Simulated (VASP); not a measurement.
Crystal: NaI.

```
Na I
1.0
     0.00000    3.22972    3.22972
     3.22972    0.00000    3.22972
     3.22972    3.22972    0.00000
Na I
1 1
Direct
  0.00000 0.00000 0.00000
  0.50000 0.50000 0.50000
```

Base run:

| Item | Value |
| --- | --- |
| Program | VASP 6.6.1 |
| Functional | r2SCAN |
| Potentials or basis | VASP PAW PBE potentials, release 64 (Na_pv, I) |
| Cutoff | 520 eV |
| k mesh | 8 × 8 × 8 |
| Occupations | gaussian, width 0.01 eV |
| Spin | no spin polarisation |

Its results: band gap on the k mesh 4.46 eV; pressure -0.1 GPa.

Problem. The run is repeated on the same cell with these changes: functional from r2SCAN to PBE; k mesh from 8 × 8 × 8 to 4 × 4 × 4. What comes out?

Solution. Band gap on the k mesh 3.66 eV; pressure 0.6 GPa.

Several settings changed at once.

Caveats: some runs use coarse meshes; spin-orbit coupling is left out, which moves the levels of the heavy elements; the PAW data sets were made with another functional, which shifts forces and pressure a little (at least some runs).

Wall-clock times with 2 atoms in the input: PBE single point, 23 s; r2SCAN single point, 2.8 min. They ran on one MPI rank of Intel Xeon 8259CL. Launch command: `mpirun -np 1 vasp_std > vasp.out`. The times give a sense of scale, and aren't a controlled comparison. The hosts were shared with other jobs.
